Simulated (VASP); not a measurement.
# H (I4/mmm) in VASP: a series of runs

H is run at these levels: PBEsol; tasks: single point, relaxation of cell and atoms.

Program: VASP 6.6.1. These are calculated values, not measurements. Logs are shortened: lines on timing, memory, paths and dates and some standing lists are left out, and cuts for length are marked.

## Step 1: The cell of the first run

The structure is tetragonal, space group I4/mmm (No. 139). The conventional cell has a = 3.383 Å, b = 3.383 Å, c = 4.117 Å, α = 90.00°, β = 90.00°, γ = 90.00°. H (site symmetry 4mm) has 1 H at 0.74 Å within 1.0 Å.

## Step 2: Single point, PBEsol

File INCAR:

```
SYSTEM = H
PREC = Accurate
ENCUT = 500
EDIFF = 1E-6
ISMEAR = 0
SIGMA = 0.1
LREAL = .FALSE.
LASPH = .TRUE.
NELM = 120
ALGO = Normal
ISIF = 2
LWAVE = .FALSE.
LCHARG = .TRUE.
GGA = PS
LELF = .TRUE.
LVHAR = .TRUE.
NBANDS = 8
GGA_COMPAT = .FALSE.
```

File KPOINTS:

```
regular mesh
0
G
  8 8 8
  0 0 0
```

File POSCAR:

```
H
1.0
   -1.6915344700      1.6915344700      2.0584739900
    1.6915344700     -1.6915344700      2.0584739900
    1.6915344700      1.6915344700     -2.0584739900
H
2
Direct
    0.9098622900      0.9098622900      0.0000000000
    0.0901377100      0.0901377100      0.0000000000
```

Potentials or basis: VASP PAW PBE potentials, release 64 (H).

Started as:

```
$ cat potpaw_PBE.64/H/POTCAR > POTCAR
$ mpirun -np 1 vasp_std > vasp.out
```

OUTCAR:

```text
SYSTEM = H
   PREC = Accurate
   ENCUT = 500
   EDIFF = 1E-6
   ISMEAR = 0
   LREAL = .FALSE.
   LASPH = .TRUE.
   NELM = 120
   ISIF = 2
   GGA = PS

 ion  position               nearest neighbor table
   1  0.910  0.910  0.000-   2 0.74
   2  0.090  0.090  0.000-   1 0.74

  LATTYP: Found a body centered tetragonal cell.
 ALAT       =     3.3830689400
 C/A-ratio  =     1.2169270130

  Lattice vectors:

 A1 = (  -1.6915344700,   1.6915344700,   2.0584739900)
 A2 = (   1.6915344700,  -1.6915344700,   2.0584739900)
 A3 = (   1.6915344700,   1.6915344700,  -2.0584739900)

Analysis of symmetry for initial positions (statically):
=====================================================================
 Subroutine PRICEL returns:
 Original cell was already a primitive cell.

 Routine SETGRP: Setting up the symmetry group for a
 body centered tetragonal supercell.

 Subroutine GETGRP returns: Found 16 space group operations
 (whereof 16 operations were pure point group operations)
 out of a pool of 16 trial point group operations.

The static configuration has the point symmetry D_4h.

Analysis of symmetry for dynamics (positions and initial velocities):
=====================================================================
 Subroutine PRICEL returns:
 Original cell was already a primitive cell.

 Routine SETGRP: Setting up the symmetry group for a
 body centered tetragonal supercell.

 Subroutine GETGRP returns: Found 16 space group operations
 (whereof 16 operations were pure point group operations)
 out of a pool of 16 trial point group operations.

The dynamic configuration has the point symmetry D_4h.

 Subroutine INISYM returns: Found 16 space group operations
 (whereof 16 operations are pure point group operations),
 and found     1 'primitive' translations

----------------------------------------------------------------------------------------

                                     Primitive cell

  volume of cell :      23.5596

  direct lattice vectors                    reciprocal lattice vectors
    -1.691534470  1.691534470  2.058473990     0.000000000  0.295589602  0.242898381
     1.691534470 -1.691534470  2.058473990     0.295589602  0.000000000  0.242898381
     1.691534470  1.691534470 -2.058473990     0.295589602  0.295589602  0.000000000

  length of vectors
[... 78 lines left out ...]
   LSORBIT =      F    spin-orbit coupling
   LASPH  =      T    aspherical Exc in radial PAW
   ENCUT  =  500.0 eV  36.75 Ry    6.06 a.u.   5.75  5.75  5.75*2*pi/ulx,y,z
   NELM   =    120;   NELMIN=  2; NELMDL= -5     # of ELM steps
   EDIFF  = 0.1E-05   stopping-criterion for ELM
   LREAL  =      F    real-space projection
   EDIFFG = 0.1E-04   stopping-criterion for IOM
   NSW    =      0    number of steps for IOM
   IBRION =     -1    ionic relax: 0-MD 1-quasi-New 2-CG
   NFREE  =      0    steps in history (QN), initial steepest desc. (CG)
   ISIF   =      2    stress and relaxation
   ISYM   =      2    0-nonsym 1-usesym 2-fastsym
   POTIM  = 0.5000    time-step for ionic-motion
   TEBEG  =    0.0;   TEEND  =   0.0 temperature during run
   PSTRESS=    0.0 pullay stress
   NELECT =       2.0000    total number of electrons
   NUPDOWN=      -1.0000    fix difference up-down
   EMIN   =  10.00;   EMAX   =-10.00  energy-range for DOS
   EFERMI =   0.00;   METHOD = LEGACY
   ISMEAR =     0;   SIGMA  =   0.10  broadening in eV -4-tet -1-fermi 0-gaus
   EFERMI_NEDOS =   21; number of points for ismear=-14 and -15
   IALGO  =     38    algorithm
   IMIX   =      4    mixing-type and parameters
     AMIX     =   0.40;   BMIX     =  1.00
     AMIX_MAG =   1.60;   BMIX_MAG =  1.00
  volume/ion in A,a.u.               =      11.78        79.49
  Fermi-wavevector in a.u.,A,eV,Ry     =   0.719497  1.359653  7.043413  0.517676
  Thomas-Fermi vector in A             =   1.808708
   LORBIT       =      0    0 simple, 1 ext, 2 COOP (PROOUT), +10 PAW based schemes
   GGA     = PS    functional components
   LHFCALC =     F    Hartree Fock is set to
   AEXX    =    0.0000 exact exchange contribution
   IVDW    =     0    specifies the selected vdW correction
   LEPSILON=     F    determine dielectric tensor
   LRPA    =     F    only Hartree local field effects (RPA)
 non-spin polarized calculation
 Gauss-broadening in eV      SIGMA  =   0.10
  energy-cutoff  :      500.00
  volume of cell :       23.56
 maximum number of plane-waves:       608
   NGX = 11   NGY = 11   NGZ = 11

 number of electron       2.0000000 magnetization

 Free energy of the ion-electron system (eV)
  ---------------------------------------------------
  ext. energy  EPLUGINS =         0.00000000
  ---------------------------------------------------
  free energy    TOTEN  =        -6.52019812 eV

  energy without entropy =       -6.52019812  energy(sigma->0) =       -6.52019812

 E-fermi :  -7.5750     XC(G=0):  -5.3925

 val. band max:       -7.9937329065   @ k =   0.5000   0.5000   0.5000
 cond. band min:       0.7524228770   @ k =   0.5000   0.0000   0.0000
 fundamental gap:      8.7461557835
 Fermi energy:        -7.5750338809

 k-point     1 :       0.0000    0.0000    0.0000
  band No.  band energies     occupation
      1     -10.4214      2.00000
      2       5.4785      0.00000
      3       9.0450      0.00000
      4      15.3640      0.00000
      5      15.3640      0.00000
      6      17.4341      0.00000
      7      17.4341      0.00000
      8      18.9287      0.00000
[... 243 lines left out ...]
 k-point    24 :       0.3750    0.1250    0.1250
  band No.  band energies     occupation
      1      -8.6584      2.00000
      2       1.5101      0.00000
      3       6.1423      0.00000
      4       7.7038      0.00000
      5      15.2258      0.00000
      6      15.2569      0.00000
      7      20.2016      0.00000
      8      22.3016      0.00000

 [... further k-points ...]
[... 5 lines left out ...]
  --------------------------------------------------------------------------------------
  -------------------------------------------------------------------------------------
  Total       -0.0171105     -0.0171105      0.4310295      0.0000000      0.0000000      0.0000000
  in kB       -1.1636047     -1.1636047     29.3123424      0.0000000      0.0000000      0.0000000
  external PRESSURE =       8.9950444 kB  Pullay stress =       0.0000000 kB

 VOLUME and BASIS-vectors are now :
 -----------------------------------------------------------------------------
  energy-cutoff  :      500.00
  volume of cell :       23.56
      direct lattice vectors                 reciprocal lattice vectors
    -1.691534470  1.691534470  2.058473990     0.000000000  0.295589602  0.242898381
     1.691534470 -1.691534470  2.058473990     0.295589602  0.000000000  0.242898381
     1.691534470  1.691534470 -2.058473990     0.295589602  0.295589602  0.000000000

 POSITION                                       TOTAL-FORCE (eV/Angst)
 -----------------------------------------------------------------------------------
      0.00000      0.00000      3.74586        -0.000000     -0.000000     -0.606592
      0.00000      0.00000      0.37109         0.000000      0.000000      0.606592
 -----------------------------------------------------------------------------------
    total drift:                               -0.000000      0.000000     -0.000000

  FREE ENERGIE OF THE ION-ELECTRON SYSTEM (eV)
  ---------------------------------------------------
  free  energy   TOTEN  =        -6.5201981200 eV

  energy  without entropy=       -6.5201981200  energy(sigma->0) =       -6.52019812
```

OSZICAR:

```text
N       E                     dE             d eps       ncg     rms          rms(c)
DAV:   1    -0.679574751888E+01   -0.67957E+01   -0.47202E+02   952   0.160E+02
DAV:   2    -0.704339899317E+01   -0.24765E+00   -0.24765E+00  1304   0.888E+00
DAV:   3    -0.704367073883E+01   -0.27175E-03   -0.27175E-03  1128   0.277E-01
DAV:   4    -0.704367107724E+01   -0.33841E-06   -0.33843E-06  1408   0.962E-03
DAV:   5    -0.704367107743E+01   -0.19040E-09   -0.19155E-09  1144   0.124E-04    0.430E+00
DAV:   6    -0.667637930312E+01    0.36729E+00   -0.20547E-01   992   0.138E+00    0.233E+00
DAV:   7    -0.651583091945E+01    0.16055E+00   -0.37870E-01  1000   0.199E+00    0.249E-01
DAV:   8    -0.652044577844E+01   -0.46149E-02   -0.63177E-03  1032   0.275E-01    0.109E-01
DAV:   9    -0.652018291449E+01    0.26286E-03   -0.78670E-04  1232   0.105E-01    0.130E-02
DAV:  10    -0.652019531801E+01   -0.12404E-04   -0.10755E-05  1144   0.181E-02    0.250E-03
DAV:  11    -0.652019795058E+01   -0.26326E-05   -0.27175E-06  1096   0.758E-03    0.305E-04
DAV:  12    -0.652019811997E+01   -0.16938E-06   -0.43211E-08  1176   0.117E-03
   1 F= -.65201981E+01 E0= -.65201981E+01  d E =-.268709E-11
```

stdout:

```text
POSCAR found type information on POSCAR H
 POSCAR found :  1 types and       2 ions
 scaLAPACK will be used
 -----------------------------------------------------------------------------
|                                                                             |
|                                                                             |
|     You enforced a specific xc type in the INCAR file but a different       |
|     I HOPE YOU KNOW WHAT YOU ARE DOING!                                     |
|                                                                             |
 -----------------------------------------------------------------------------

 LDA part: xc-table for (Slater+PW92), standard interpolation
 POSCAR, INCAR and KPOINTS ok, starting setup
 FFT: planning ... GRIDC
 FFT: planning ... GRID_SOFT
 FFT: planning ... GRID
 WAVECAR not read
 entering main loop
```

Run time: 11 s. Hardware: 1 thread of Intel Xeon 8481C, shared host; peak memory 0.13 GiB.

What came out:

| Item | Value |
| --- | --- |
| Free energy | -6.5202 eV |
| Pressure | 0.9 GPa |
| Largest force | 0.607 eV/Å |
| Band gap on the k mesh | 8.75 eV (least direct gap 9.57 eV) |

Forces on the atoms (eV/Å):
```
H    0.000  0.000 -0.607
H    0.000  0.000  0.607
```

Levels at points of the mesh, in eV from the valence-band top:
```tsv
k point	band 1	band 2	band 3	band 4	band 5	band 6
(0.00, 0.00, 0.00)	-2.43	13.47	17.04	23.36	23.36	25.43
(0.50, 0.00, 0.00)	-0.83	8.75	16.77	18.67	20.14	23.02
(0.50, 0.50, 0.00)	-0.61	10.49	13.97	16.05	18.83	19.72
(0.50, 0.50, 0.50)	0.00	10.01	15.35	15.96	15.96	18.22
```

Caveat: this functional lacks dispersion, which holds the molecules together, so the pressure and a relaxed volume are unreliable; the PAW data sets were made with another functional, which shifts forces and pressure a little. A k mesh can miss the band edges.

## Step 3: Single point, PBEsol

This run uses another cell than the first one, of 3.43 Å³/atom.

File INCAR:

```
SYSTEM = H
  PREC = Accurate
  ENCUT = 500
  EDIFF = 1E-6
  ISMEAR = 0
  SIGMA = 0.01
  LREAL = .FALSE.
  LASPH = .TRUE.
  NELM = 120
  ALGO = Normal
  ISIF = 2
  LWAVE = .FALSE.
  LCHARG = .FALSE.
  GGA = PS
  NBANDS = 8
  GGA_COMPAT = .FALSE.
```

File KPOINTS:

```
Automatic mesh
0
G
  10 10 10
  0 0 0
```

File POSCAR:

```
H
1.0
   -1.0638358216      1.0638358216      1.5170480556
    1.0638358216     -1.0638358216      1.5170480556
    1.0638358216      1.0638358216     -1.5170480556
H
2
Direct
    0.8758813142      0.8758813142      0.0000000000
    0.1241186858      0.1241186858      0.0000000000
```

Potentials or basis: VASP PAW PBE potentials, release 64 (H).

Started as:

```
$ cat potpaw_PBE.64/H/POTCAR > POTCAR
$ mpirun -np 1 vasp_std > vasp.out
```

It took 4.6 s on 1 thread of Intel Xeon 8481C, shared host; peak memory 0.1 GiB.

It converged, with:

* Free energy: -6.0307 eV
* Pressure: 30.1 GPa
* Largest force: 0.008 eV/Å
* Band gap on the k mesh: 4.24 eV (least direct gap 4.76 eV)

Forces in eV/Å, atoms in the order of the input:
```
H    0.000  0.000 -0.008
H    0.000  0.000  0.008
```

Levels at points of the mesh, in eV from the valence-band top:
```
           k point  band 1  band 2  band 3  band 4  band 5
(0.00, 0.00, 0.00)  -12.33   26.93   28.22   40.52   40.52
(0.50, 0.00, 0.00)   -4.14    4.24   28.68   29.03   35.31
(0.50, 0.50, 0.00)   -1.80    9.65   17.03   22.23   25.92
(0.50, 0.50, 0.50)   -0.03    4.73   18.81   24.73   24.73
```

Caveat: the cell stands under pressure; this functional lacks dispersion, which holds the molecules together, so the pressure and a relaxed volume are unreliable; the PAW data sets were made with another functional, which shifts forces and pressure a little.

## Step 4: Single point, PBEsol

This run uses another cell than the first one, of 7.19 Å³/atom.

File INCAR:

```
SYSTEM = H
PREC = Accurate
ENCUT = 500
EDIFF = 1E-6
ISMEAR = 0
SIGMA = 0.01
LREAL = .FALSE.
LASPH = .TRUE.
NELM = 120
ALGO = Normal
ISIF = 2
LWAVE = .FALSE.
LCHARG = .FALSE.
GGA = PS
NBANDS = 8
GGA_COMPAT = .FALSE.
```

KPOINTS is that of step 3.

File POSCAR:

```
H
1.0
   -1.3792414926      1.3792414926      1.8895258058
    1.3792414926     -1.3792414926      1.8895258058
    1.3792414926      1.3792414926     -1.8895258058
H
2
Direct
    0.8994732220      0.8994732220      0.0000000000
    0.1005267780      0.1005267780      0.0000000000
```

Started as:

```
$ cat potpaw_PBE.64/H/POTCAR > POTCAR
$ mpirun -np 1 vasp_std > vasp.out
```

Wall time 7.8 s (1 thread of Intel Xeon 8481C, shared host); peak memory 0.12 GiB.

The run converged. Its results:

- Free energy: -6.4875 eV
- Pressure: 1.6 GPa
- Largest force: 0.007 eV/Å
- Band gap on the k mesh: 7.46 eV (least direct gap 7.98 eV)

Forces on the atoms (eV/Å):
```
H    0.000  0.000 -0.007
H    0.000  0.000  0.007
```

Levels at points of the mesh, in eV from the valence-band top:
| k point | band 1 | band 2 | band 3 | band 4 |
| --- | --- | --- | --- | --- |
| (0.00, 0.00, 0.00) | -5.06 | 17.41 | 19.80 | 28.51 |
| (0.50, 0.00, 0.00) | -1.62 | 7.46 | 20.33 | 21.40 |
| (0.50, 0.50, 0.00) | -0.81 | 10.48 | 14.68 | 17.86 |
| (0.50, 0.50, 0.50) | 0.00 | 7.98 | 16.31 | 19.12 |

Caveat: this functional lacks dispersion, which holds the molecules together, so the pressure and a relaxed volume are unreliable; the PAW data sets were made with another functional, which shifts forces and pressure a little. A k mesh can miss the band edges.

## Step 5: Relaxation of cell and atoms, PBEsol

This run uses another cell than the first one, of 11.86 Å³/atom.

File INCAR:

```
SYSTEM = H
PREC = Accurate
ENCUT = 500
EDIFF = 1E-7
ISMEAR = 0
SIGMA = 0.02
LREAL = .FALSE.
LASPH = .TRUE.
NELM = 120
ALGO = Normal
ISIF = 3
LWAVE = .FALSE.
LCHARG = .FALSE.
GGA = PS
IBRION = 2
NSW = 100
EDIFFG = -0.005
GGA_COMPAT = .FALSE.
NELMIN = 4
```

KPOINTS is that of step 4.

File POSCAR:

```
H
1.0
   -1.6948509901      1.6948509901      2.0650944438
    1.6948509901     -1.6948509901      2.0650944438
    1.6948509901      1.6948509901     -2.0650944438
H
2
Direct
    0.9082202535      0.9082202535      0.0000000000
    0.0917797465      0.0917797465      0.0000000000
```

Started as:

```
$ cat potpaw_PBE.64/H/POTCAR > POTCAR
$ mpirun -np 1 vasp_std > vasp.out
```

Wall time 28 s (1 thread of Intel Xeon (Emerald Rapids), shared host); peak memory 0.13 GiB.

The run converged. Its results:

```
Free energy                           : -6.5262 eV
Relaxed volume                        : 11.14 Å³/atom
Relaxed cell                          : a = 3.098 Å, b = 3.098 Å, c = 3.098 Å, α = 115.30°, β = 115.30°, γ = 98.36°
Space group after relaxing (to 0.1 Å) : I4/mmm (No. 139)
Energy gained by relaxing             : 0.3 meV/atom
Ionic steps                           : 11
Pressure after relaxing               : 0.0 GPa
Band gap on the k mesh                : 8.42 eV (least direct gap 9.36 eV)
```

The path:
| step | energy change (eV) | largest force (eV/Å) | pressure (GPa) | volume (Å³) |
| --- | --- | --- | --- | --- |
| 1 | 0.0000 | 0.0503 | -0.04 | 23.73 |
| 2 | 0.0002 | 0.1191 | -0.33 | 23.72 |
| 3 | 0.0000 | 0.0014 | -0.13 | 23.73 |
| 4 | -0.0001 | 0.0014 | -0.12 | 23.70 |
| 5 | -0.0001 | 0.0012 | -0.12 | 23.61 |
| 6 | -0.0002 | 0.0008 | -0.10 | 23.44 |
| 7 | -0.0004 | 0.0006 | -0.07 | 23.10 |
| 8 | -0.0006 | 0.0056 | 0.00 | 22.43 |
| 9 | -0.0006 | 0.0069 | 0.01 | 22.28 |
| 10 | 0.0003 | 0.2398 | -0.43 | 22.19 |
| 11 | -0.0006 | 0.0007 | 0.00 | 22.27 |

Final structure:
```cif
data_structure
_symmetry_space_group_name_H-M 'P 1'
_symmetry_Int_Tables_number 1
_cell_length_a 3.0985
_cell_length_b 3.0985
_cell_length_c 3.0985
_cell_angle_alpha 115.295
_cell_angle_beta 115.295
_cell_angle_gamma 98.363
_cell_volume 22.27
loop_
_atom_site_label
_atom_site_type_symbol
_atom_site_fract_x
_atom_site_fract_y
_atom_site_fract_z
_atom_site_occupancy
H1 H 0.90623 0.90623 0.00000 1
H2 H 0.09377 0.09377 0.00000 1
```

Levels at points of the mesh, in eV from the valence-band top:
```
           k point  band 1  band 2  band 3  band 4  band 5
(0.00, 0.00, 0.00)   -2.74   13.77   16.96   23.75   23.75
(0.50, 0.00, 0.00)   -0.94    8.42   16.97   18.74   20.40
(0.50, 0.50, 0.00)   -0.69   10.29   13.79   16.14   18.96
(0.50, 0.50, 0.50)    0.00    9.67   15.26   16.02   16.02
```

Caveat: this functional lacks dispersion, which holds the molecules together, so the pressure and a relaxed volume are unreliable; the PAW data sets were made with another functional, which shifts forces and pressure a little.

## Step 6: The runs side by side

```tsv
task	cell	k mesh	smearing	gap on the mesh (eV)	pressure (GPa)	largest force (eV/Å)
single point	a = 3.156 Å, angles 115.2, 115.2, 98.6°, 2 atoms, atomic positions A	8 × 8 × 8	gaussian 0.1 eV	8.75	0.9	0.61
single point	a = 2.137 Å, angles 120.3, 120.3, 89.5°, 2 atoms, atomic positions B	10 × 10 × 10	gaussian 0.01 eV	4.24	30.1	0.01
single point	a = 2.716 Å, angles 119.0, 119.0, 91.8°, 2 atoms, atomic positions C	10 × 10 × 10	gaussian 0.01 eV	7.46	1.6	0.01
relaxation of cell and atoms	relaxed from a = 3.164 Å, angles 115.2, 115.2, 98.5°, 2 atoms, atomic positions D	10 × 10 × 10	gaussian 0.02 eV	8.42	0.0	-
```

Alike in all rows: level PBEsol; potentials or basis VASP PAW PBE potentials, release 64 (H); no spin polarisation; cutoff (eV) 500.

Caveats: this functional lacks dispersion, which holds the molecules together, so the pressure and a relaxed volume are unreliable; the PAW data sets were made with another functional, which shifts forces and pressure a little; the cell stands under pressure (at least some runs).

Total energies depend on the potentials used, so only differences within one code and one set of settings carry meaning.
